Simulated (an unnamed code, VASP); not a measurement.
## ZnSe in VASP and in the unnamed code

```
Zn Se
1.0
     4.10200    0.00000    0.00000
     0.00000    4.10200    0.00000
     0.00000    0.00000    5.57150
Zn Se
2 2
Cartesian
  0.0000 0.0000 0.0000
  2.0510 2.0510 0.0000
  0.0000 2.0510 1.5584
  2.0510 0.0000 4.0131
```

Alike in both runs: task single point; functional LDA; k mesh 8 × 8 × 6; occupations gaussian, width 0.05 eV; no spin polarisation.

|  | VASP | unnamed code |
| --- | --- | --- |
| version | VASP 6.6.1 | unnamed code |
| potentials or method | VASP PAW LDA potentials, release 64 (Zn, Se), cutoff 520 eV | scalar-relativistic, plane waves, PAW |
| valence electrons in the cell | 36 | 56 |

```csv
,VASP,unnamed code,unnamed code less VASP
gap on the k mesh at the Fermi level (eV),1.33,1.31,-0.020
least direct gap on the mesh (eV),1.33,1.31,-0.020
pressure (GPa),-6.3,-6.6,-0.24
"traceless stress, the component that is largest in VASP (GPa)",-0.49,-0.48,+0.005
rms of the force components (eV/Å),0.442,0.461,+0.0185
```

LDA's correlation is that of Perdew and Zunger in VASP and of Perdew and Wang (1992) in the unnamed code. Atom by atom the forces differ by 0.018 eV/Å (rms over components). VASP's potentials hold 36 valence electrons a cell and the unnamed code's 56, so a difference there can come from the potentials and not from the codes.

How long it took:

- unnamed code: 32 s of wall time on 1 thread of an Arm Neoverse N1, started by `dft run input.yaml --threads 1 --pin off --max-ram 2048MiB --backend cpu --events-out ev --progress --plain --runs-dir out`.

Each time is that of a single run on a shared host, so it is rough. A run may also have computed things that aren't shown. The unnamed code was a development build.
